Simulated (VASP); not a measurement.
# Be (P6_3/mmc) in VASP: a series of runs

The runs below take Be through single point, relaxation of cell and atoms, with PBEsol.

Everything below comes from runs of VASP 6.6.1. Logs are shortened: lines on timing, memory, paths and dates and some standing lists are left out, and cuts for length are marked.

## (1) The cell of the first run

Symmetry: P6_3/mmc, No. 194, hexagonal system. The conventional cell has a = 2.066 Å, b = 2.066 Å, c = 3.288 Å, α = 90.00°, β = 90.00°, γ = 120.00°. Within 2.7 Å of Be (site symmetry -6m2) lie 12 Be at 2.03 to 2.07 Å.

## (2) Single point, PBEsol

The input, INCAR:

```
SYSTEM = Be
ALGO = Fast ; EDIFF = 1E-7
ENCUT = 520 ; GGA = PS
ISIF = 2 ; ISMEAR = -1
LASPH = .TRUE. ; LCHARG = .FALSE.
LREAL = .FALSE. ; LWAVE = .FALSE.
NBANDS = 9 ; NELM = 60
PREC = Accurate ; SIGMA = 0.1
```

The input, KPOINTS:

```
k-points
0
G
  24 24 12
  0 0 0
```

The input, POSCAR:

```
Be
1.0
    2.0661775009      0.0000000000      0.0000000000
   -1.0330887505      1.7893622045      0.0000000000
    0.0000000000      0.0000000000      3.2878709321
Be
2
Direct
    0.3333333333      0.6666666667      0.2500000000
    0.6666666667      0.3333333333      0.7500000000
```

Potentials or basis: VASP PAW PBE potentials, release 64 (Be).

The run is started by

```
cat potpaw_PBE.64/Be/POTCAR > POTCAR
mpirun -np 1 vasp_std > vasp.out
```

OUTCAR:

```text
SYSTEM = Be
   EDIFF = 1E-7
   ENCUT = 520
   GGA = PS
   ISIF = 2
   ISMEAR = -1
   LASPH = .TRUE.
   LREAL = .FALSE.
   NELM = 60
   PREC = Accurate

 ion  position               nearest neighbor table
   1  0.333  0.667  0.250-   2 2.03   2 2.03   2 2.03   2 2.03   2 2.03   2 2.03
   2  0.667  0.333  0.750-   1 2.03   1 2.03   1 2.03   1 2.03   1 2.03   1 2.03

  LATTYP: Found a hexagonal cell.
 ALAT       =     2.0661775009
 C/A-ratio  =     1.5912819352

  Lattice vectors:

 A1 = (   2.0661775009,   0.0000000000,   0.0000000000)
 A2 = (  -1.0330887505,   1.7893622045,   0.0000000000)
 A3 = (   0.0000000000,   0.0000000000,   3.2878709321)

Analysis of symmetry for initial positions (statically):
=====================================================================
 Subroutine PRICEL returns:
 Original cell was already a primitive cell.

 Routine SETGRP: Setting up the symmetry group for a
 hexagonal supercell.

 Subroutine GETGRP returns: Found 24 space group operations
 (whereof 12 operations were pure point group operations)
 out of a pool of 24 trial point group operations.

The static configuration has the point symmetry D_3d.
 The point group associated with its full space group is D_6h.

Analysis of symmetry for dynamics (positions and initial velocities):
=====================================================================
 Subroutine PRICEL returns:
 Original cell was already a primitive cell.

 Routine SETGRP: Setting up the symmetry group for a
 hexagonal supercell.

 Subroutine GETGRP returns: Found 24 space group operations
 (whereof 12 operations were pure point group operations)
 out of a pool of 24 trial point group operations.

The dynamic configuration has the point symmetry D_3d.
 The point group associated with its full space group is D_6h.

 Subroutine INISYM returns: Found 24 space group operations
 (whereof 12 operations are pure point group operations),
 and found     1 'primitive' translations

----------------------------------------------------------------------------------------

                                     Primitive cell

  volume of cell :      12.1557

  direct lattice vectors                    reciprocal lattice vectors
     2.066177501  0.000000000  0.000000000     0.483985524  0.279429172  0.000000000
    -1.033088750  1.789362204  0.000000000     0.000000000  0.558858345  0.000000000
     0.000000000  0.000000000  3.287870932     0.000000000  0.000000000  0.304148192

  length of vectors
     2.066177501  2.066177501  3.287870932     0.558858345  0.558858345  0.304148192

  position of ions in fractional coordinates (direct lattice)
     0.333333333  0.666666667  0.250000000
     0.666666667  0.333333333  0.750000000

  ion indices of the primitive-cell ions
   primitive index   ion index
                 1           1
                 2           2

----------------------------------------------------------------------------------------

 KPOINTS: k-points

Automatic generation of k-mesh.
 Grid dimensions read from file:
 generate k-points for:   24   24   12

 Generating k-lattice:

  Cartesian coordinates                     Fractional coordinates (reciprocal lattice)
     0.020166063  0.011642882  0.000000000     0.041666667 -0.000000000  0.000000000
     0.000000000  0.023285764  0.000000000     0.000000000  0.041666667  0.000000000
     0.000000000  0.000000000  0.025345683     0.000000000  0.000000000  0.083333333

  Length of vectors
     0.023285764  0.023285764  0.025345683

  Shift w.r.t. Gamma in fractional coordinates (k-lattice)
     0.000000000  0.000000000  0.000000000

 Subroutine IBZKPT returns following result:
 ===========================================

 Found    427 irreducible k-points:

 Following reciprocal coordinates:
            Coordinates               Weight
  0.000000  0.000000  0.000000      1.000000
  0.041667 -0.000000  0.000000      6.000000
  0.083333 -0.000000  0.000000      6.000000
  0.125000 -0.000000  0.000000      6.000000
  0.166667 -0.000000  0.000000      6.000000
  0.208333 -0.000000  0.000000      6.000000
[... 16 lines left out ...]
  0.416667  0.041667  0.000000     12.000000
  0.458333  0.041667  0.000000     12.000000
 [... further k-points ...]
   k-points           NKPTS =    427   k-points in BZ     NKDIM =    427   number of bands    NBANDS=      9
   number of dos      NEDOS =    301   number of ions     NIONS =      2
   total plane-waves  NPLWV =   6144
   dimension x,y,z NGX =    16 NGY =   16 NGZ =   24
   dimension x,y,z NGXF=    32 NGYF=   32 NGZF=   48
   ions per type =               2
   NGX,Y,Z   is equivalent  to a cutoff of  12.87, 12.87, 12.14 a.u.
   NGXF,Y,Z  is equivalent  to a cutoff of  25.75, 25.75, 24.27 a.u.
 SYSTEM =  Be
   PREC   = accura    normal or accurate (medium, high low for compatibility)
   ISTART =      0    job   : 0-new  1-cont  2-samecut
   ICHARG =      2    charge: 1-file 2-atom 10-const
   ISPIN  =      1    spin polarized calculation?
   LNONCOLLINEAR =      F non collinear calculations
   LSORBIT =      F    spin-orbit coupling
   LASPH  =      T    aspherical Exc in radial PAW
   ENCUT  =  520.0 eV  38.22 Ry    6.18 a.u.   3.84  3.84  6.11*2*pi/ulx,y,z
   NELM   =     60;   NELMIN=  2; NELMDL= -5     # of ELM steps
   EDIFF  = 0.1E-06   stopping-criterion for ELM
   LREAL  =      F    real-space projection
   EDIFFG = 0.1E-05   stopping-criterion for IOM
   NSW    =      0    number of steps for IOM
   IBRION =     -1    ionic relax: 0-MD 1-quasi-New 2-CG
   NFREE  =      0    steps in history (QN), initial steepest desc. (CG)
   ISIF   =      2    stress and relaxation
   ISYM   =      2    0-nonsym 1-usesym 2-fastsym
   POTIM  = 0.5000    time-step for ionic-motion
   TEBEG  =    0.0;   TEEND  =   0.0 temperature during run
   PSTRESS=    0.0 pullay stress
   NELECT =       4.0000    total number of electrons
   NUPDOWN=      -1.0000    fix difference up-down
   EMIN   =  10.00;   EMAX   =-10.00  energy-range for DOS
   EFERMI =   0.00;   METHOD = LEGACY
   ISMEAR =    -1;   SIGMA  =   0.10  broadening in eV -4-tet -1-fermi 0-gaus
   EFERMI_NEDOS =   21; number of points for ismear=-14 and -15
   IALGO  =     68    algorithm
   IMIX   =      4    mixing-type and parameters
     AMIX     =   0.40;   BMIX     =  1.00
     AMIX_MAG =   1.60;   BMIX_MAG =  1.00
  volume/ion in A,a.u.               =       6.08        41.02
  Fermi-wavevector in a.u.,A,eV,Ry     =   1.130233  2.135830 17.380441  1.277426
  Thomas-Fermi vector in A             =   2.266929
   LORBIT       =      0    0 simple, 1 ext, 2 COOP (PROOUT), +10 PAW based schemes
   GGA     = PS    functional components
   LHFCALC =     F    Hartree Fock is set to
   AEXX    =    0.0000 exact exchange contribution
   IVDW    =     0    specifies the selected vdW correction
   LEPSILON=     F    determine dielectric tensor
   LRPA    =     F    only Hartree local field effects (RPA)
 non-spin polarized calculation
 RMM-DIIS sequential band-by-band and
  energy-cutoff  :      520.00
  volume of cell :       12.16
 maximum number of plane-waves:       342
 NGX is ok and might be reduce to    16

 number of electron       4.0000000 magnetization

 Free energy of the ion-electron system (eV)
  ---------------------------------------------------
  ext. energy  EPLUGINS =         0.00000000
  ---------------------------------------------------
  free energy    TOTEN  =        -7.54811654 eV

  energy without entropy =       -7.54301542  energy(sigma->0) =       -7.54556598

 E-fermi :   9.3508     XC(G=0): -11.5056

 val. band max:        9.3330115837   @ k =   0.3333   0.2917   0.0833
 cond. band min:       9.3854103186   @ k =   0.3333   0.2917   0.0000
 fundamental gap:      0.0523987350
 Fermi energy:         9.3507981546

 k-point     1 :       0.0000    0.0000    0.0000
  band No.  band energies     occupation
      1      -3.4275      2.00000
      2       3.7496      2.00000
      3      11.3488      0.00000
      4      29.2334      0.00000
      5      29.2334      0.00000
      6      32.5792      0.00000
      7      32.5792      0.00000
      8      34.8783      0.00000
      9      41.4064      0.00000

 k-point     2 :       0.0417   -0.0000    0.0000
  band No.  band energies     occupation
      1      -3.3735      2.00000
      2       3.8287      2.00000
      3      11.3502      0.00000
      4      28.6991      0.00000
      5      28.7834      0.00000
      6      32.6144      0.00000
      7      32.8588      0.00000
      8      34.7778      0.00000
      9      40.4436      0.00000

 k-point     3 :       0.0833   -0.0000    0.0000
  band No.  band energies     occupation
      1      -3.2112      2.00000
      2       4.0660      2.00000
      3      11.3525      0.00000
      4      27.3122      0.00000
      5      27.8012      0.00000
      6      32.6871      0.00000
      7      33.2862      0.00000
      8      34.4355      0.00000
      9      38.6822      0.00000

 k-point     4 :       0.1250   -0.0000    0.0000
  band No.  band energies     occupation
      1      -2.9402      2.00000
      2       4.4612      2.00000
      3      11.3490      0.00000
      4      25.4682      0.00000
      5      26.6791      0.00000
      6      32.7251      0.00000
      7      33.4249      0.00000
      8      33.7286      0.00000
      9      36.6575      0.00000

 k-point     5 :       0.1667   -0.0000    0.0000
  band No.  band energies     occupation
      1      -2.5601      2.00000
      2       5.0135      2.00000
      3      11.3230      0.00000
      4      23.4793      0.00000
      5      25.5722      0.00000
      6      32.4855      0.00000
      7      32.5007      0.00000
      8      33.2066      0.00000
      9      34.8399      0.00000

 k-point     6 :       0.2083   -0.0000    0.0000
  band No.  band energies     occupation
      1      -2.0705      2.00000
      2       5.7220      2.00000
      3      11.2385      0.00000
      4      21.5573      0.00000
      5      24.5436      0.00000
      6      30.7215      0.00000
      7      31.2897      0.00000
      8      32.7531      0.00000
      9      34.0374      0.00000
[... 169 lines left out ...]
 k-point    21 :       0.3333    0.0417    0.0000
  band No.  band energies     occupation
      1       0.5315      2.00000
      2       9.4149      0.69008
      3       9.4508      0.53780
      4      17.4198      0.00000
      5      21.3512      0.00000
      6      22.8288      0.00000
      7      25.6200      0.00000
      8      30.8163      0.00000
      9      34.6075      0.00000

 k-point    22 :       0.3750    0.0417    0.0000
  band No.  band energies     occupation
      1       1.4731      2.00000
      2       8.3010      1.99994
      3      10.8050      0.00000
      4      17.3482      0.00000
      5      20.6519      0.00000
      6      20.6884      0.00000
      7      24.4229      0.00000
      8      30.4682      0.00000
      9      34.7299      0.00000

 k-point    23 :       0.4167    0.0417    0.0000
  band No.  band energies     occupation
      1       2.4427      2.00000
      2       7.1382      2.00000
      3      12.2293      0.00000
      4      17.5807      0.00000
      5      18.6668      0.00000
      6      20.0694      0.00000
      7      23.5847      0.00000
      8      30.2296      0.00000
      9      35.2000      0.00000

 k-point    24 :       0.4583    0.0417    0.0000
  band No.  band energies     occupation
      1       3.2351      2.00000
      2       6.2268      2.00000
      3      13.4719      0.00000
      4      17.1406      0.00000
      5      17.8879      0.00000
      6      19.5941      0.00000
      7      23.1586      0.00000
      8      30.1086      0.00000
      9      34.8948      0.00000

 [... further k-points ...]

------------------------ aborting loop because EDIFF is reached ----------------------------------------

  FORCE on cell =-STRESS in cart. coord.  units (eV):
  Direction    XX          YY          ZZ          XY          YZ          ZX
  --------------------------------------------------------------------------------------
  -------------------------------------------------------------------------------------
  Total        3.6864406      3.6864406      3.6920794     -0.0000000      0.0000000     -0.0000000
  in kB      485.8891203    485.8891203    486.6323431     -0.0000000      0.0000000     -0.0000000
  external PRESSURE =     486.1368612 kB  Pullay stress =       0.0000000 kB

 VOLUME and BASIS-vectors are now :
 -----------------------------------------------------------------------------
  energy-cutoff  :      520.00
  volume of cell :       12.16
      direct lattice vectors                 reciprocal lattice vectors
     2.066177501  0.000000000  0.000000000     0.483985524  0.279429172  0.000000000
    -1.033088750  1.789362204  0.000000000     0.000000000  0.558858345  0.000000000
     0.000000000  0.000000000  3.287870932     0.000000000  0.000000000  0.304148192

 POSITION                                       TOTAL-FORCE (eV/Angst)
 -----------------------------------------------------------------------------------
     -0.00000      1.19291      0.82197        -0.000000      0.000000      0.000000
      1.03309      0.59645      2.46590         0.000000     -0.000000      0.000000
 -----------------------------------------------------------------------------------
    total drift:                                0.000000     -0.000000      0.000000

  FREE ENERGIE OF THE ION-ELECTRON SYSTEM (eV)
  ---------------------------------------------------
  free  energy   TOTEN  =        -7.5481165415 eV

  energy  without entropy=       -7.5430154246  energy(sigma->0) =       -7.54556598
```

Wall time 20 s (1 thread of Intel Xeon Platinum 8259CL at 2.50GHz (Skylake/Cascade Lake), shared host); peak memory 0.14 GiB.

What came out:

| Item | Value |
| --- | --- |
| Free energy | -7.5481 eV |
| Pressure | 48.6 GPa |
| Band gap on the k mesh | zero (bands 2 and 3 overlap by 2.36 eV) |

Caveat: the cell stands under pressure; the PAW data sets were made with another functional, which shifts forces and pressure a little.

(Continued in part 2 of 3.)

The gap in the log of VASP goes by the Fermi energy; the results here count the filled bands.